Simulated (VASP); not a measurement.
The system is ZrO2.

```
Zr O
1.0
     0.00000    2.54471    2.54471
     2.54471    0.00000    2.54471
     2.54471    2.54471    0.00000
Zr O
1 2
Cartesian
  0.0000 0.0000 0.0000
  1.2724 1.2724 1.2724
  3.8171 3.8171 3.8171
```

Base run:

* Program: VASP 6.6.1
* Functional: r2SCAN
* Potentials or basis: VASP PAW PBE potentials, release 64 (Zr_sv, O)
* Cutoff: 660 eV
* k mesh: 6 × 6 × 6
* Occupations: gaussian, width 0.01 eV
* Spin: no spin polarisation

Its results: band gap on the k mesh 3.87 eV (least direct gap 4.28 eV); pressure 0.0 GPa.

**Question.** The run is repeated on the same cell with these changes: functional from r2SCAN to PBE0; cutoff from 660 eV to 520 eV. What comes out?

**Answer.** Band gap on the k mesh 5.73 eV (least direct gap 6.13 eV); pressure -2.5 GPa.

Caveats: the PAW data sets were made with another functional, which shifts forces and pressure a little.

A k mesh can miss the band edges.

Time and hardware: of two timed runs behind this (inputs of 3 atoms), the shorter took 56 s of wall time and the longer 39 min, on one MPI rank of Intel Xeon 8259CL or Intel Xeon Platinum 8488C (Sapphire Rapids). The hosts were shared with other jobs, which can slow a run.
